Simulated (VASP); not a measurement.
# InSb in VASP: further runs

InSb is run at these levels: PBEsol; tasks: single point.

Everything below comes from runs of VASP 6.6.1. Logs are shortened: lines on timing, memory, paths and dates and some standing lists are left out, and cuts for length are marked.

## (1) The cell of the first run

It takes space group F-43m (No. 216, cubic). Conventional cell: a = 6.605 Å, b = 6.605 Å, c = 6.605 Å, α = 90.00°, β = 90.00°, γ = 90.00°. In (site symmetry -43m) has 4 Sb at 2.86 Å within 3.8 Å. Within 3.8 Å of Sb (site symmetry -43m) lie 4 In at 2.86 Å.

## (2) Single point, PBEsol (36.02 Å³/atom)

File INCAR:

```
SYSTEM = InSb
PREC = Accurate ; ENCUT = 520
EDIFF = 1E-6 ; ISMEAR = 0
SIGMA = 0.05 ; LREAL = .FALSE.
LASPH = .TRUE. ; NELM = 80
ALGO = Normal ; ISIF = 2
LWAVE = .FALSE. ; LCHARG = .FALSE.
GGA = PS ; NBANDS = 16
```

File KPOINTS:

```
Automatic mesh
0
G
  8 8 8
  0 0 0
```

File POSCAR:

```
InSb
1.0
    0.0000000000      3.3026652049      3.3026652049
    3.3026652049      0.0000000000      3.3026652049
    3.3026652049      3.3026652049      0.0000000000
In Sb
1 1
Direct
    0.0000000000      0.0000000000      0.0000000000
    0.7500000000      0.7500000000      0.7500000000
```

Potentials or basis: VASP PAW PBE potentials, release 64 (In_d, Sb).

The run is started by

```console
$ cat potpaw_PBE.64/In_d/POTCAR potpaw_PBE.64/Sb/POTCAR > POTCAR
$ mpirun -np 1 vasp_std > vasp.out
```

OUTCAR:

```text
SYSTEM = InSb
   PREC = Accurate
   ENCUT = 520
   EDIFF = 1E-6
   ISMEAR = 0
   LREAL = .FALSE.
   LASPH = .TRUE.
   NELM = 80
   ISIF = 2
   GGA = PS

 ion  position               nearest neighbor table
   1  0.000  0.000  0.000-   2 2.86   2 2.86   2 2.86   2 2.86
   2  0.750  0.750  0.750-   1 2.86   1 2.86   1 2.86   1 2.86

  LATTYP: Found a face centered cubic cell.
 ALAT       =     6.6053304098

  Lattice vectors:

 A1 = (   0.0000000000,   3.3026652049,   3.3026652049)
 A2 = (   3.3026652049,   0.0000000000,   3.3026652049)
 A3 = (   3.3026652049,   3.3026652049,   0.0000000000)

Analysis of symmetry for initial positions (statically):
=====================================================================
 Subroutine PRICEL returns:
 Original cell was already a primitive cell.

 Routine SETGRP: Setting up the symmetry group for a
 face centered cubic supercell.

 Subroutine GETGRP returns: Found 24 space group operations
 (whereof 24 operations were pure point group operations)
 out of a pool of 48 trial point group operations.

The static configuration has the point symmetry T_d .

Analysis of symmetry for dynamics (positions and initial velocities):
=====================================================================
 Subroutine PRICEL returns:
 Original cell was already a primitive cell.

 Routine SETGRP: Setting up the symmetry group for a
 face centered cubic supercell.

 Subroutine GETGRP returns: Found 24 space group operations
 (whereof 24 operations were pure point group operations)
 out of a pool of 48 trial point group operations.

The dynamic configuration has the point symmetry T_d .

 Subroutine INISYM returns: Found 24 space group operations
 (whereof 24 operations are pure point group operations),
 and found     1 'primitive' translations

----------------------------------------------------------------------------------------

                                     Primitive cell

  volume of cell :      72.0483

  direct lattice vectors                    reciprocal lattice vectors
     0.000000000  3.302665205  3.302665205    -0.151392881  0.151392881  0.151392881
     3.302665205  0.000000000  3.302665205     0.151392881 -0.151392881  0.151392881
     3.302665205  3.302665205  0.000000000     0.151392881  0.151392881 -0.151392881

  length of vectors
     4.670673925  4.670673925  4.670673925     0.262220162  0.262220162  0.262220162

  position of ions in fractional coordinates (direct lattice)
     0.000000000  0.000000000  0.000000000
     0.750000000  0.750000000  0.750000000

  ion indices of the primitive-cell ions
   primitive index   ion index
                 1           1
                 2           2

----------------------------------------------------------------------------------------

 KPOINTS: Automatic mesh

Automatic generation of k-mesh.
 Grid dimensions read from file:
 generate k-points for:    8    8    8

 Generating k-lattice:

  Cartesian coordinates                     Fractional coordinates (reciprocal lattice)
    -0.018924110  0.018924110  0.018924110     0.125000000  0.000000000  0.000000000
     0.018924110 -0.018924110  0.018924110     0.000000000  0.125000000  0.000000000
     0.018924110  0.018924110 -0.018924110     0.000000000  0.000000000  0.125000000

  Length of vectors
     0.032777520  0.032777520  0.032777520

  Shift w.r.t. Gamma in fractional coordinates (k-lattice)
     0.000000000  0.000000000  0.000000000

 Subroutine IBZKPT returns following result:
 ===========================================

 Found     29 irreducible k-points:

 Following reciprocal coordinates:
            Coordinates               Weight
  0.000000  0.000000  0.000000      1.000000
  0.125000  0.000000  0.000000      8.000000
  0.250000  0.000000  0.000000      8.000000
  0.375000  0.000000  0.000000      8.000000
  0.500000  0.000000  0.000000      4.000000
  0.125000  0.125000  0.000000      6.000000
[... 16 lines left out ...]
  0.500000  0.250000  0.125000     48.000000
 -0.375000  0.250000  0.125000     24.000000
 [... further k-points ...]
   k-points           NKPTS =     29   k-points in BZ     NKDIM =     29   number of bands    NBANDS=     16
   number of dos      NEDOS =    301   number of ions     NIONS =      2
   total plane-waves  NPLWV =  46656
   dimension x,y,z NGX =    36 NGY =   36 NGZ =   36
   dimension x,y,z NGXF=    72 NGYF=   72 NGZF=   72
   ions per type =               1   1
   NGX,Y,Z   is equivalent  to a cutoff of  12.81, 12.81, 12.81 a.u.
   NGXF,Y,Z  is equivalent  to a cutoff of  25.63, 25.63, 25.63 a.u.
 SYSTEM =  InSb
   PREC   = accura    normal or accurate (medium, high low for compatibility)
   ISTART =      0    job   : 0-new  1-cont  2-samecut
   ICHARG =      2    charge: 1-file 2-atom 10-const
   ISPIN  =      1    spin polarized calculation?
   LNONCOLLINEAR =      F non collinear calculations
   LSORBIT =      F    spin-orbit coupling
   LASPH  =      T    aspherical Exc in radial PAW
   ENCUT  =  520.0 eV  38.22 Ry    6.18 a.u.   8.68  8.68  8.68*2*pi/ulx,y,z
   NELM   =     80;   NELMIN=  2; NELMDL= -5     # of ELM steps
   EDIFF  = 0.1E-05   stopping-criterion for ELM
   LREAL  =      F    real-space projection
   EDIFFG = 0.1E-04   stopping-criterion for IOM
   NSW    =      0    number of steps for IOM
   IBRION =     -1    ionic relax: 0-MD 1-quasi-New 2-CG
   NFREE  =      0    steps in history (QN), initial steepest desc. (CG)
   ISIF   =      2    stress and relaxation
   ISYM   =      2    0-nonsym 1-usesym 2-fastsym
   POTIM  = 0.5000    time-step for ionic-motion
   TEBEG  =    0.0;   TEEND  =   0.0 temperature during run
   PSTRESS=    0.0 pullay stress
   NELECT =      18.0000    total number of electrons
   NUPDOWN=      -1.0000    fix difference up-down
   EMIN   =  10.00;   EMAX   =-10.00  energy-range for DOS
   EFERMI =   0.00;   METHOD = LEGACY
   ISMEAR =     0;   SIGMA  =   0.05  broadening in eV -4-tet -1-fermi 0-gaus
   EFERMI_NEDOS =   21; number of points for ismear=-14 and -15
   IALGO  =     38    algorithm
   IMIX   =      4    mixing-type and parameters
     AMIX     =   0.40;   BMIX     =  1.00
     AMIX_MAG =   1.60;   BMIX_MAG =  1.00
  volume/ion in A,a.u.               =      36.02       243.10
  Fermi-wavevector in a.u.,A,eV,Ry     =   1.031077  1.948453 14.464624  1.063120
  Thomas-Fermi vector in A             =   2.165207
   LORBIT       =      0    0 simple, 1 ext, 2 COOP (PROOUT), +10 PAW based schemes
   GGA     = PS    functional components
   LHFCALC =     F    Hartree Fock is set to
   AEXX    =    0.0000 exact exchange contribution
   IVDW    =     0    specifies the selected vdW correction
   LEPSILON=     F    determine dielectric tensor
   LRPA    =     F    only Hartree local field effects (RPA)
 non-spin polarized calculation
 Gauss-broadening in eV      SIGMA  =   0.05
  energy-cutoff  :      520.00
  volume of cell :       72.05
 maximum number of plane-waves:      1964
   NGX = 17   NGY = 17   NGZ = 17

 number of electron      18.0000006 magnetization

 Free energy of the ion-electron system (eV)
  ---------------------------------------------------
  ext. energy  EPLUGINS =         0.00000000
  ---------------------------------------------------
  free energy    TOTEN  =        -7.68288645 eV

  energy without entropy =       -7.68273580  energy(sigma->0) =       -7.68281113

 E-fermi :   4.3872     XC(G=0):  -8.6234

 val. band max:        4.3719682553   @ k =   0.0000   0.0000   0.0000
 cond. band min:       4.7466158338   @ k =   0.5000   0.0000   0.0000
 fundamental gap:      0.3746475784
 Fermi energy:         4.3871967106

 k-point     1 :       0.0000    0.0000    0.0000
  band No.  band energies     occupation
      1     -10.0557      2.00000
      2     -10.0557      2.00000
      3     -10.0557      2.00000
      4      -9.9844      2.00000
      5      -9.9844      2.00000
      6      -6.0228      2.00000
[... 8 lines left out ...]
     15      12.5366      0.00000
     16      12.5366      0.00000

 k-point     2 :       0.1250    0.0000    0.0000
  band No.  band energies     occupation
      1     -10.0614      2.00000
      2     -10.0531      2.00000
      3     -10.0531      2.00000
      4      -9.9846      2.00000
      5      -9.9846      2.00000
      6      -5.8925      2.00000
[... 8 lines left out ...]
     15      11.7794      0.00000
     16      11.7794      0.00000

 k-point     3 :       0.2500    0.0000    0.0000
  band No.  band energies     occupation
      1     -10.0751      2.00000
      2     -10.0472      2.00000
      3     -10.0472      2.00000
      4      -9.9845      2.00000
      5      -9.9845      2.00000
      6      -5.5290      2.00000
[... 8 lines left out ...]
     15      11.5716      0.00000
     16      11.5716      0.00000

 k-point     4 :       0.3750    0.0000    0.0000
  band No.  band energies     occupation
      1     -10.0885      2.00000
      2     -10.0421      2.00000
      3     -10.0421      2.00000
      4      -9.9836      2.00000
      5      -9.9836      2.00000
      6      -5.0516      2.00000
[... 8 lines left out ...]
     15      12.3345      0.00000
     16      12.3345      0.00000
[... 324 lines left out ...]
 k-point    22 :       0.3750    0.2500    0.1250
  band No.  band energies     occupation
      1     -10.0896      2.00000
      2     -10.0402      2.00000
      3     -10.0381      2.00000
      4      -9.9894      2.00000
      5      -9.9815      2.00000
      6      -5.2193      2.00000
[... 8 lines left out ...]
     15      12.7545      0.00000
     16      12.9676      0.00000

 k-point    23 :       0.5000    0.2500    0.1250
  band No.  band energies     occupation
      1     -10.0987      2.00000
      2     -10.0370      2.00000
      3     -10.0331      2.00000
      4      -9.9889      2.00000
      5      -9.9819      2.00000
      6      -4.7777      2.00000
[... 8 lines left out ...]
     15      12.6802      0.00000
     16      13.6162      0.00000

 k-point    24 :      -0.3750    0.2500    0.1250
  band No.  band energies     occupation
      1     -10.1021      2.00000
      2     -10.0361      2.00000
      3     -10.0311      2.00000
      4      -9.9876      2.00000
      5      -9.9828      2.00000
      6      -4.5406      2.00000
[... 8 lines left out ...]
     15      13.1875      0.00000
     16      13.5627      0.00000

 [... further k-points ...]

------------------------ aborting loop because EDIFF is reached ----------------------------------------

  FORCE on cell =-STRESS in cart. coord.  units (eV):
  Direction    XX          YY          ZZ          XY          YZ          ZX
  --------------------------------------------------------------------------------------
  -------------------------------------------------------------------------------------
  Total       -0.6809994     -0.6809994     -0.6809994     -0.0000000      0.0000000      0.0000000
  in kB      -15.1437590    -15.1437590    -15.1437590     -0.0000000      0.0000000      0.0000000
  external PRESSURE =     -15.1437590 kB  Pullay stress =       0.0000000 kB

 VOLUME and BASIS-vectors are now :
 -----------------------------------------------------------------------------
  energy-cutoff  :      520.00
  volume of cell :       72.05
      direct lattice vectors                 reciprocal lattice vectors
     0.000000000  3.302665205  3.302665205    -0.151392881  0.151392881  0.151392881
     3.302665205  0.000000000  3.302665205     0.151392881 -0.151392881  0.151392881
     3.302665205  3.302665205  0.000000000     0.151392881  0.151392881 -0.151392881

 POSITION                                       TOTAL-FORCE (eV/Angst)
 -----------------------------------------------------------------------------------
      0.00000      0.00000      0.00000        -0.000000     -0.000000     -0.000000
      4.95400      4.95400      4.95400         0.000000      0.000000      0.000000
 -----------------------------------------------------------------------------------
    total drift:                                0.000000      0.000000      0.000000

  FREE ENERGIE OF THE ION-ELECTRON SYSTEM (eV)
  ---------------------------------------------------
  free  energy   TOTEN  =        -7.6828864514 eV

  energy  without entropy=       -7.6827358045  energy(sigma->0) =       -7.68281113
```

Wall time 36 s (1 thread of Intel Xeon 8259CL, shared host); peak memory 0.22 GiB.

What came out:

```yaml
Free_energy: -7.6829 eV
Pressure: -1.5 GPa
Band_gap_on_the_k_mesh: zero (filled and empty bands touch)
```

Caveat: semilocal functionals underestimate gaps, so a narrow gap can read as zero; the PAW data sets were made with another functional, which shifts forces and pressure a little; spin-orbit coupling is left out, which moves the levels of the heavy elements.

## (3) Single point, PBEsol

This run uses another cell than the first one, of 34.64 Å³/atom.

File INCAR:

```
SYSTEM = InSb
ALGO     = Normal         ! electronic algorithm
EDIFF    = 1E-6           ! SCF threshold, eV
ENCUT    = 520            ! plane-wave cutoff, eV
GGA      = PS             ! functional
ISIF     = 2              ! what is computed and relaxed
ISMEAR   = 0              ! smearing method
LASPH    = .TRUE.         ! aspherical terms in the spheres
LCHARG   = .TRUE.         ! write CHGCAR
LELF     = .TRUE.         ! ELF
LREAL    = .FALSE.        ! projectors in reciprocal space
LVHAR    = .TRUE.       
LWAVE    = .FALSE.        ! write WAVECAR
NBANDS   = 16             ! bands
NELM     = 60             ! most SCF steps
PREC     = Accurate       ! precision mode
SIGMA    = 0.05           ! smearing width, eV
```

File KPOINTS:

```
k-points
0
G
  8 8 8
  0 0 0
```

File POSCAR:

```
InSb
1.0
    0.0162988430      3.2597685936      3.2597685936
    3.2760674366      0.0000000000      3.2760674366
    3.2597685936      3.2597685936      0.0162988430
In Sb
1 1
Direct
    0.0000000000      0.0000000000      0.0000000000
    0.7500000000      0.7500000000      0.7500000000
```

Potentials or basis: VASP PAW PBE potentials, release 64 (In_d, Sb).

The run is started by

```console
$ cat potpaw_PBE.64/In_d/POTCAR potpaw_PBE.64/Sb/POTCAR > POTCAR
$ mpirun -np 1 vasp_std > vasp.out
```

Wall time 2 min (1 thread of Intel Xeon 8259CL, shared host); peak memory 0.28 GiB.

It converged, with:

- Free energy: -7.6948 eV
- Pressure: 0.0 GPa
- Largest force: 0.074 eV/Å

Forces on the atoms (eV/Å):
```
In   0.000 -0.074  0.000
Sb   0.000  0.074  0.000
```

Stress tensor (GPa, compression positive):
```
 0.02  0.00 -0.45
 0.00  0.02  0.00
-0.45  0.00  0.02
```

Levels at points of the mesh, in eV from the Fermi level:
```csv
k point,band 5,band 6,band 7,band 8,band 9,band 10,band 11,band 12,band 13,band 14
"(0.00, 0.00, 0.00)",-14.44,-10.65,-0.39,-0.03,-0.02,0.00,2.86,2.92,2.97,5.53
"(0.50, 0.00, 0.00)",-14.44,-9.30,-5.60,-1.02,-1.02,0.39,3.71,3.77,5.94,8.07
"(0.00, 0.50, 0.00)",-14.44,-9.34,-5.58,-0.98,-0.98,0.45,3.74,3.80,5.96,8.03
"(0.50, 0.50, 0.00)",-14.43,-8.73,-5.89,-2.23,-2.23,1.26,1.27,7.98,7.99,8.58
"(0.50, 0.00, 0.50)",-14.43,-8.73,-5.89,-2.27,-2.20,1.22,1.31,7.99,8.00,8.57
```

Caveat: the PAW data sets were made with another functional, which shifts forces and pressure a little; spin-orbit coupling is left out, which moves the levels of the heavy elements.
